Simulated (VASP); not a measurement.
# Pb in VASP: single point with PBE

Aim: the single point of Pb with PBE.

All numbers are computed with VASP 6.6.1; they aren't measurements. Logs are shortened: lines on timing, memory, paths and dates and some standing lists are left out, and cuts for length are marked.

**1. The cell of the first run**

The cell holds a slab with vacuum, 3 atoms: a = 3.605 Å, b = 3.605 Å, c = 24.422 Å, α = 90.00°, β = 90.00°, γ = 120.00°.

**2. Single point, PBE**

The input, INCAR:

```
SYSTEM = Pb
ALGO     = Normal         ! electronic algorithm
DIPOL    = 0.5 0.5 0.398
EDIFF    = 1E-6           ! SCF threshold, eV
ENCUT    = 400            ! plane-wave cutoff, eV
GGA      = PE             ! functional
GGA_COMPAT= .FALSE.      
IDIPOL   = 3            
ISIF     = 2              ! what is computed and relaxed
ISMEAR   = 1              ! smearing method
LASPH    = .TRUE.         ! aspherical terms in the spheres
LCHARG   = .TRUE.         ! write CHGCAR
LDIPOL   = .TRUE.       
LELF     = .TRUE.         ! ELF
LREAL    = .FALSE.        ! projectors in reciprocal space
LVACPOTAV= .TRUE.       
LVHAR    = .TRUE.       
LWAVE    = .FALSE.        ! write WAVECAR
NBANDS   = 28             ! bands
NELM     = 120            ! most SCF steps
NELMDL   = -8           
PREC     = Accurate       ! precision mode
SIGMA    = 0.1            ! smearing width, eV
```

The input, KPOINTS:

```
k-points
0
G
  12 12 1
  0 0 0
```

The input, POSCAR:

```
Pb
1.0
    3.6048451665      0.0000000000      0.0000000000
   -1.8024225832      3.1218874909      0.0000000000
    0.0000000000      0.0000000000     24.4218883770
Pb
3
Direct
    0.0000000000      0.0000000000      0.2866281220
    0.6666666667      0.3333333333      0.3958997810
    0.3333333333      0.6666666667      0.5101862829
```

Potentials or basis: VASP PAW PBE potentials, release 64 (Pb_d).

Command:

```bash
> cat potpaw_PBE.64/Pb_d/POTCAR > POTCAR
> mpirun -np 1 vasp_std > vasp.out
```

OUTCAR:

```text
SYSTEM = Pb
   EDIFF = 1E-6
   ENCUT = 400
   GGA = PE
   ISIF = 2
   ISMEAR = 1
   LASPH = .TRUE.
   LREAL = .FALSE.
   NELM = 120
   NELMDL = -8
   PREC = Accurate

 ion  position               nearest neighbor table
   1  0.000  0.000  0.287-   2 3.38   2 3.38   2 3.38
   2  0.667  0.333  0.396-   1 3.38   1 3.38   1 3.38   3 3.48   3 3.48   3 3.48
   3  0.333  0.667  0.510-   2 3.48   2 3.48   2 3.48

  LATTYP: Found a hexagonal cell.
 ALAT       =     3.6048451665
 C/A-ratio  =     6.7747398984

  Lattice vectors:

 A1 = (   3.6048451665,   0.0000000000,   0.0000000000)
 A2 = (  -1.8024225832,   3.1218874909,   0.0000000000)
 A3 = (   0.0000000000,   0.0000000000,  24.4218883770)

Analysis of symmetry for initial positions (statically):
=====================================================================
 Subroutine PRICEL returns:
 Original cell was already a primitive cell.

 Routine SETGRP: Setting up the symmetry group for a
 hexagonal supercell.

 Subroutine GETGRP returns: Found  6 space group operations
 (whereof  6 operations were pure point group operations)
 out of a pool of 24 trial point group operations.

The static configuration has the point symmetry C_3v.

Analysis of symmetry for dynamics (positions and initial velocities):
=====================================================================
 Subroutine PRICEL returns:
 Original cell was already a primitive cell.

 Routine SETGRP: Setting up the symmetry group for a
 hexagonal supercell.

 Subroutine GETGRP returns: Found  6 space group operations
 (whereof  6 operations were pure point group operations)
 out of a pool of 24 trial point group operations.

The dynamic configuration has the point symmetry C_3v.

 Subroutine INISYM returns: Found  6 space group operations
 (whereof  6 operations are pure point group operations),
 and found     1 'primitive' translations

----------------------------------------------------------------------------------------

                                     Primitive cell

  volume of cell :     274.8420

  direct lattice vectors                    reciprocal lattice vectors
     3.604845167  0.000000000  0.000000000     0.277404425  0.160159519  0.000000000
    -1.802422583  3.121887491  0.000000000     0.000000000  0.320319039  0.000000000
     0.000000000  0.000000000 24.421888377     0.000000000  0.000000000  0.040946875

  length of vectors
     3.604845167  3.604845166 24.421888377     0.320319039  0.320319039  0.040946875

  position of ions in fractional coordinates (direct lattice)
     0.000000000  0.000000000  0.286628122
     0.666666667  0.333333333  0.395899781
     0.333333333  0.666666667  0.510186283

  ion indices of the primitive-cell ions
   primitive index   ion index
                 1           1
                 2           2
                 3           3

----------------------------------------------------------------------------------------

 KPOINTS: k-points

Automatic generation of k-mesh.
 Grid dimensions read from file:
 generate k-points for:   12   12    1

 Generating k-lattice:

  Cartesian coordinates                     Fractional coordinates (reciprocal lattice)
     0.023117035  0.013346627  0.000000000     0.083333333  0.000000000  0.000000000
     0.000000000  0.026693253  0.000000000     0.000000000  0.083333333  0.000000000
     0.000000000  0.000000000  0.040946875     0.000000000  0.000000000  1.000000000

  Length of vectors
     0.026693253  0.026693253  0.040946875

  Shift w.r.t. Gamma in fractional coordinates (k-lattice)
     0.000000000  0.000000000  0.000000000

 Subroutine IBZKPT returns following result:
 ===========================================

 Found     19 irreducible k-points:

 Following reciprocal coordinates:
            Coordinates               Weight
  0.000000  0.000000  0.000000      1.000000
  0.083333  0.000000  0.000000      6.000000
  0.166667  0.000000  0.000000      6.000000
  0.250000  0.000000  0.000000      6.000000
  0.333333  0.000000  0.000000      6.000000
  0.416667 -0.000000  0.000000      6.000000
[... 11 lines left out ...]
  0.333333  0.250000  0.000000     12.000000
  0.333333  0.333333  0.000000      2.000000
   k-points           NKPTS =     19   k-points in BZ     NKDIM =     19   number of bands    NBANDS=     28
   number of dos      NEDOS =    301   number of ions     NIONS =      3
   total plane-waves  NPLWV =  92160
   dimension x,y,z NGX =    24 NGY =   24 NGZ =  160
   dimension x,y,z NGXF=    48 NGYF=   48 NGZF=  320
   ions per type =               3
   NGX,Y,Z   is equivalent  to a cutoff of  11.07, 11.07, 10.89 a.u.
   NGXF,Y,Z  is equivalent  to a cutoff of  22.14, 22.14, 21.78 a.u.
 SYSTEM =  Pb
   PREC   = accura    normal or accurate (medium, high low for compatibility)
   ISTART =      0    job   : 0-new  1-cont  2-samecut
   ICHARG =      2    charge: 1-file 2-atom 10-const
   ISPIN  =      1    spin polarized calculation?
   LNONCOLLINEAR =      F non collinear calculations
   LSORBIT =      F    spin-orbit coupling
   LASPH  =      T    aspherical Exc in radial PAW
   ENCUT  =  400.0 eV  29.40 Ry    5.42 a.u.   5.88  5.88 39.83*2*pi/ulx,y,z
   NELM   =    120;   NELMIN=  2; NELMDL= -8     # of ELM steps
   EDIFF  = 0.1E-05   stopping-criterion for ELM
   LREAL  =      F    real-space projection
   EDIFFG = 0.1E-04   stopping-criterion for IOM
   NSW    =      0    number of steps for IOM
   IBRION =     -1    ionic relax: 0-MD 1-quasi-New 2-CG
   NFREE  =      0    steps in history (QN), initial steepest desc. (CG)
   ISIF   =      2    stress and relaxation
   ISYM   =      2    0-nonsym 1-usesym 2-fastsym
   POTIM  = 0.5000    time-step for ionic-motion
   TEBEG  =    0.0;   TEEND  =   0.0 temperature during run
   PSTRESS=    0.0 pullay stress
   NELECT =      42.0000    total number of electrons
   NUPDOWN=      -1.0000    fix difference up-down
   EMIN   =  10.00;   EMAX   =-10.00  energy-range for DOS
   EFERMI =   0.00;   METHOD = LEGACY
   ISMEAR =     1;   SIGMA  =   0.10  broadening in eV -4-tet -1-fermi 0-gaus
   EFERMI_NEDOS =   21; number of points for ismear=-14 and -15
   IALGO  =     38    algorithm
   IMIX   =      4    mixing-type and parameters
     AMIX     =   0.40;   BMIX     =  1.00
     AMIX_MAG =   1.60;   BMIX_MAG =  1.00
  volume/ion in A,a.u.               =      91.61       618.24
  Fermi-wavevector in a.u.,A,eV,Ry     =   0.875246  1.653975 10.422823  0.766056
  Thomas-Fermi vector in A             =   1.994890
   LORBIT       =      0    0 simple, 1 ext, 2 COOP (PROOUT), +10 PAW based schemes
   GGA     = PE    functional components
   LHFCALC =     F    Hartree Fock is set to
   AEXX    =    0.0000 exact exchange contribution
   IVDW    =     0    specifies the selected vdW correction
   LEPSILON=     F    determine dielectric tensor
   LRPA    =     F    only Hartree local field effects (RPA)
 non-spin polarized calculation
 Methfessel and Paxton  Order N= 1 SIGMA  =   0.10
  energy-cutoff  :      400.00
  volume of cell :      274.84
 maximum number of plane-waves:      5016
 NGX is ok and might be reduce to    24

 dipolmoment           0.000000      0.000000      0.022586 electrons x Angstroem

 number of electron      41.9999971 magnetization

 dipolmoment           0.000000      0.000000     -0.003002 electrons x Angstroem

 Free energy of the ion-electron system (eV)
  ---------------------------------------------------
  ext. energy  EPLUGINS =         0.00000000
  ---------------------------------------------------
  free energy    TOTEN  =       -10.21484195 eV

  energy without entropy =      -10.21059393  energy(sigma->0) =      -10.21342595

 E-fermi :  -0.0860     XC(G=0):  -4.0690

 val. band max:       -0.0955172479   @ k =   0.3333   0.2500   0.0000
 cond. band min:      -0.0777014222   @ k =   0.1667   0.0833   0.0000
 fundamental gap:      0.0178158257
 Fermi energy:        -0.0859914355

 k-point     1 :       0.0000    0.0000    0.0000
  band No.  band energies     occupation
      1     -17.1351      2.00000
      2     -17.1154      2.00000
      3     -17.0837      2.00000
      4     -17.0837      2.00000
      5     -17.0627      2.00000
      6     -17.0627      2.00000
[... 20 lines left out ...]
     27       5.8383      0.00000
     28       5.8434      0.00000

 k-point     2 :       0.0833    0.0000    0.0000
  band No.  band energies     occupation
      1     -17.1292      2.00000
      2     -17.1136      2.00000
      3     -17.0824      2.00000
      4     -17.0746      2.00000
      5     -17.0666      2.00000
      6     -17.0506      2.00000
[... 20 lines left out ...]
     27       4.8128      0.00000
     28       5.5878      0.00000

 k-point     3 :       0.1667    0.0000    0.0000
  band No.  band energies     occupation
      1     -17.1280      2.00000
      2     -17.1130      2.00000
      3     -17.0758      2.00000
      4     -17.0674      2.00000
      5     -17.0589      2.00000
      6     -17.0416      2.00000
[... 20 lines left out ...]
     27       4.5373      0.00000
     28       4.6596      0.00000

 k-point     4 :       0.2500    0.0000    0.0000
  band No.  band energies     occupation
      1     -17.1456      2.00000
      2     -17.1218      2.00000
      3     -17.0761      2.00000
      4     -17.0684      2.00000
      5     -17.0568      2.00000
      6     -17.0402      2.00000
[... 20 lines left out ...]
     27       4.2910      0.00000
     28       4.9148      0.00000

 k-point     5 :       0.3333    0.0000    0.0000
  band No.  band energies     occupation
      1     -17.1679      2.00000
      2     -17.1336      2.00000
      3     -17.0965      2.00000
      4     -17.0811      2.00000
      5     -17.0634      2.00000
      6     -17.0386      2.00000
[... 20 lines left out ...]
     27       4.8309      0.00000
     28       5.1346      0.00000

 k-point     6 :       0.4167   -0.0000    0.0000
  band No.  band energies     occupation
      1     -17.1849      2.00000
      2     -17.1418      2.00000
      3     -17.1186      2.00000
      4     -17.0832      2.00000
      5     -17.0703      2.00000
      6     -17.0514      2.00000
[... 308 lines left out ...]
      5     -17.0730      2.00000
      6     -17.0568      2.00000
[... 20 lines left out ...]
     27       3.8138      0.00000
     28       5.7343      0.00000

 k-point    17 :       0.2500    0.2500    0.0000
  band No.  band energies     occupation
      1     -17.1302      2.00000
      2     -17.1134      2.00000
      3     -17.0803      2.00000
      4     -17.0711      2.00000
      5     -17.0484      2.00000
      6     -17.0422      2.00000
[... 20 lines left out ...]
     27       4.1340      0.00000
     28       5.5961      0.00000

 k-point    18 :       0.3333    0.2500    0.0000
  band No.  band energies     occupation
      1     -17.1333      2.00000
      2     -17.1128      2.00000
      3     -17.0905      2.00000
      4     -17.0643      2.00000
      5     -17.0534      2.00000
      6     -17.0348      2.00000
[... 20 lines left out ...]
     27       3.5707      0.00000
     28       5.8657      0.00000

 k-point    19 :       0.3333    0.3333    0.0000
  band No.  band energies     occupation
      1     -17.1215      2.00000
      2     -17.1121      2.00000
      3     -17.1095      2.00000
      4     -17.0532      2.00000
      5     -17.0271      2.00000
      6     -17.0264      2.00000
[... 20 lines left out ...]
     27       2.9389      0.00000
     28       6.3770      0.00000

------------------------ aborting loop because EDIFF is reached ----------------------------------------

  FORCE on cell =-STRESS in cart. coord.  units (eV):
  Direction    XX          YY          ZZ          XY          YZ          ZX
  --------------------------------------------------------------------------------------
  -------------------------------------------------------------------------------------
  Total       -0.5962660     -0.5962660     -0.7057560     -0.0000000      0.0000000      0.0000000
  in kB       -3.4759019     -3.4759019     -4.1141681     -0.0000000      0.0000000      0.0000000
  external PRESSURE =      -3.6886573 kB  Pullay stress =       0.0000000 kB

 VOLUME and BASIS-vectors are now :
 -----------------------------------------------------------------------------
  energy-cutoff  :      400.00
  volume of cell :      274.84
      direct lattice vectors                 reciprocal lattice vectors
     3.604845167  0.000000000  0.000000000     0.277404425  0.160159519  0.000000000
    -1.802422583  3.121887491  0.000000000     0.000000000  0.320319039  0.000000000
     0.000000000  0.000000000 24.421888377     0.000000000  0.000000000  0.040946875

 POSITION                                       TOTAL-FORCE (eV/Angst)
 -----------------------------------------------------------------------------------
      0.00000      0.00000      7.00000        -0.000000      0.000000      0.033313
      1.80242      1.04063      9.66862         0.000000     -0.000000      0.170332
     -0.00000      2.08126     12.45971         0.000000      0.000000     -0.203644
 -----------------------------------------------------------------------------------
    total drift:                               -0.000000     -0.000000      0.000978

  FREE ENERGIE OF THE ION-ELECTRON SYSTEM (eV)
  ---------------------------------------------------
  free  energy   TOTEN  =       -10.2148419533 eV

  energy  without entropy=      -10.2105939316  energy(sigma->0) =      -10.21342595

 vacuum level on the upper side and lower side of the slab         3.601         3.649
```

Wall time 2.6 min (1 thread of Intel Xeon (Emerald Rapids), shared host); peak memory 0.29 GiB.

Results:

```yaml
Free_energy: -10.2148 eV
Largest_force: 0.204 eV/Å
Band_gap_on_the_k_mesh: zero (bands 21 and 22 overlap by 3.52 eV)
```

Forces in eV/Å, atoms in the order of the input:
```
Pb   0.000  0.000  0.033
Pb   0.000  0.000  0.170
Pb   0.000  0.000 -0.204
```

Caveat: spin-orbit coupling is left out, which moves the levels of the heavy elements.
